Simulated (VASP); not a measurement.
Crystal: F.

```
F
1.0
     3.01000   -1.78866    0.18368
     3.01000    1.78866    0.18368
    -1.19507    0.00000    6.68170
F
4
Direct
  0.92110 0.58585 0.09400
  0.41415 0.07890 0.40600
  0.07890 0.41415 0.90600
  0.58585 0.92110 0.59400
```

```yaml
Program: VASP 6.6.1
Task: relaxation of cell and atoms
Functional: PBEsol
Potentials_or_basis: VASP PAW PBE potentials, release 64 (F)
Cutoff: 600 eV
k_mesh: 8 × 8 × 4
Occupations: gaussian, width 0.02 eV
Spin: no spin polarisation
```

At the start: pressure 0.4 GPa; volume 18.18 Å³/atom.

Question: Where does the relaxation end?

Answer: Over 39 steps the energy falls by 7.4 meV/atom and the volume is 14.92 Å³/atom (-17.9 %); space group C2/c (No. 15, to 0.1 Å) before and after.

Step by step:
```
step  energy change (eV)  largest force (eV/Å)  pressure (GPa)  volume (Å³)
   1              0.0000                0.4125            0.44        72.73
   2              0.0475                1.2215           -3.11        73.26
   3             -0.0042                0.0125           -0.41        72.84
   4             -0.0042                0.0202           -0.39        72.84
   5             -0.0052                0.0197           -0.38        72.46
   6             -0.0083                0.0205           -0.38        71.33
   7             -0.0141                0.0301           -0.33        69.09
   8             -0.0228                0.0817           -0.04        64.77
   9             -0.0102                0.3246            1.67        56.66
  10             -0.0238                0.2015            0.40        62.79
  11             -0.0244                0.1517            0.29        62.61
  12             -0.0254                0.0212           -0.03        62.09
  13             -0.0254                0.0300           -0.09        61.99
  14             -0.0254                0.0299           -0.10        61.96
  15             -0.0255                0.0306           -0.09        61.88
  16             -0.0257                0.0313           -0.09        61.72
  17             -0.0260                0.0333           -0.06        61.40
  18             -0.0265                0.0366           -0.03        60.76
  19             -0.0270                0.0427            0.05        59.50
  20             -0.0271                0.1163            0.45        59.37
  21             -0.0272                0.0486            0.26        59.43
  22             -0.0274                0.0465            0.25        59.42
  23             -0.0279                0.0401            0.21        59.41
  24             -0.0286                0.0272            0.16        59.39
  25             -0.0292                0.0067            0.05        59.34
  26             -0.0292                0.0063            0.05        59.34
  27             -0.0292                0.0159            0.00        59.37
  28             -0.0292                0.0183           -0.02        59.38
  29             -0.0293                0.0185           -0.01        59.38
  30             -0.0293                0.0186           -0.02        59.41
  31             -0.0293                0.0186           -0.02        59.47
  32             -0.0294                0.0186           -0.03        59.58
  33             -0.0293                0.0202           -0.05        59.79
  34             -0.0294                0.0188           -0.03        59.65
  35             -0.0294                0.0258            0.10        59.64
  36             -0.0294                0.0018            0.02        59.65
  37             -0.0294                0.0016            0.01        59.65
  38             -0.0294                0.0021            0.01        59.67
  39             -0.0295                0.0048            0.00        59.69
```

Final structure:
```
F
1.0
     2.76132   -1.66950    0.19788
     2.76132    1.66950    0.19788
    -1.04803    0.00000    6.39935
F
4
Direct
  0.91066 0.59485 0.09849
  0.40515 0.08934 0.40151
  0.08934 0.40515 0.90151
  0.59485 0.91066 0.59849
```

Caveat: the volume moved by over 15 % at a fixed basis, so the end points are rough; this functional lacks dispersion, which holds the molecules together, so the pressure and a relaxed volume are unreliable; the PAW data sets were made with another functional, which shifts forces and pressure a little.

The PBEsol cell relaxation behind this (4 atoms in its input) took 9.8 min of wall time on one MPI rank of Intel Xeon 6975P-C (Granite Rapids). The command was `mpirun -np 1 vasp_std > vasp.out`. The host was shared with other jobs, which can slow a run.
